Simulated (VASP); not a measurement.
Input of a VASP 6.6.1 run:

File POSCAR:

```
AlGaN2
1.0
    3.1385264203      0.0000000000      0.0000000000
    0.0000000000      3.1385264203      0.0000000000
    0.0000000000      0.0000000000      4.6876981322
Al Ga N
1 1 2
Direct
    0.5000000000      0.5000000000      0.5000000000
    0.0000000000      0.0000000000      0.0000000000
    0.5000000000      0.0000000000      0.7398385191
    0.0000000000      0.5000000000      0.2601614809
```

The input INCAR.step1:

```
SYSTEM = AlGaN2
PREC = Accurate
ENCUT = 1460
ISMEAR = 0
SIGMA = 0.02
LREAL = .FALSE.
LASPH = .TRUE.
NELM = 120
NBANDS = 21
GGA = PE
ALGO = Normal
EDIFF = 1E-5
LWAVE = .TRUE.
LCHARG = .FALSE.
GGA_COMPAT = .FALSE.
```

The input INCAR.step2:

```
SYSTEM = AlGaN2
PREC = Accurate
ENCUT = 1460
EDIFF = 1E-6
ISMEAR = 0
SIGMA = 0.02
LREAL = .FALSE.
LASPH = .TRUE.
NELM = 120
ALGO = Normal
ISIF = 2
LWAVE = .FALSE.
LCHARG = .FALSE.
METAGGA = R2SCAN
LMIXTAU = .TRUE.
NBANDS = 21
ISTART = 1
GGA_COMPAT = .FALSE.
```

Contents of KPOINTS:

```
regular mesh
0
G
  8 8 6
  0 0 0
```

Potentials or basis: VASP PAW PBE potentials, release 64 (Al, Ga_d, N_h).

The run is started by

```bash
$ cat potpaw_PBE.64/Al/POTCAR potpaw_PBE.64/Ga_d/POTCAR potpaw_PBE.64/N_h/POTCAR > POTCAR
$ cp INCAR.step1 INCAR
$ mpirun -np 1 vasp_std > vasp.out
$ cp INCAR.step2 INCAR
$ mpirun -np 1 vasp_std > vasp.out
```

(1) Predict the largest force.

(2) What does it give for the pressure?

(3) Estimate the band gap on the k mesh.

Results:

(1) 0.085 eV/Å.

(2) -10.5 GPa.

(3) 2.83 eV.

Caveat: the stress differs along the axes, from -17 to -7 GPa; the PAW data sets were made with another functional, which shifts forces and pressure a little.

The r2SCAN single point behind this (4 atoms in its input) took 10 min of wall time on one MPI rank of Intel Xeon Platinum 8124M (Skylake/Cascade Lake). The host was shared with other jobs, which can slow a run.
